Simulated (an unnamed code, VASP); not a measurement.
Cs: VASP beside the unnamed code

File INCAR:

```
SYSTEM = Cs
PREC = Accurate ; ENCUT = 520
EDIFF = 1E-7 ; ISMEAR = -1
SIGMA = 0.1 ; LREAL = .FALSE.
LASPH = .TRUE. ; NELM = 100
ALGO = Normal ; ISIF = 2
LWAVE = .FALSE. ; LCHARG = .TRUE.
GGA = CA ; LELF = .TRUE.
LVHAR = .TRUE. ; NBANDS = 10
```

KPOINTS

```
Automatic mesh
0
G
  2 2 2
  0 0 0
```

The input POSCAR:

```
Cs
1.0
   -2.8840810378      2.8840810378      2.8840810378
    2.8840810378     -2.8840810378      2.8840810378
    2.8840810378      2.8840810378     -2.8840810378
Cs
1
Direct
    0.0000000000      0.0000000000      0.0000000000
```

Input for the unnamed code:

```yaml
crystal:
  lattice:
    - [-2.8840810378, 2.8840810378, 2.8840810378]
    - [2.8840810378, -2.8840810378, 2.8840810378]
    - [2.8840810378, 2.8840810378, -2.8840810378]
  atoms:
    - { symbol: Cs, position: [0.0, 0.0, 0.0] }
hamiltonian:
  xc: lda
  pseudopotentials:
    kind: paw
    paw:
      Cs: "pseudopotentials/Cs.paw"
basis:
  ecutwfc: 420
  fft_grid_basis: typed
kpoints:
  mp_grid: { grid: [2, 2, 2], shift: [0, 0, 0] }
magnetization:
  spin_polarized: false
scf:
  occupations: { method: fermi_dirac, width: 0.1 }
  lower_state_search: "off"
output:
  stress: true
```

Alike in both runs: task single point; functional LDA; k mesh 2 × 2 × 2; occupations fermi-dirac, width 0.1 eV; no spin polarisation.

|  | VASP | unnamed code |
| --- | --- | --- |
| version | VASP 6.6.1 | unnamed code |
| potentials or method | VASP PAW LDA potentials, release 64 (Cs_sv), cutoff 520 eV | plane waves (420 eV) with PAW, scalar-relativistic |
| valence electrons in the cell | 9 | 9 |

|  | VASP | unnamed code | unnamed code less VASP |
| --- | --- | --- | --- |
| pressure (GPa) | -0.9 | -0.9 | +0.02 |

LDA's correlation is that of Perdew and Zunger in VASP and of Perdew and Wang (1992) in the unnamed code.

The k mesh is coarse, so the values compare programs but aren't converged. Spin-orbit coupling is off throughout.

Time and hardware:

- unnamed code: 0.32 s of wall time on 2 threads of an Arm Neoverse V2, started by `dft run input.yaml --threads 2 --pin off --max-ram 5120MiB --backend cpu --events-out ev --progress --plain --runs-dir out`.

Each time is that of a single run on a shared host, so it is rough. A time includes anything else that the run computed. The unnamed code was a development build. These times show the scale of the cost.
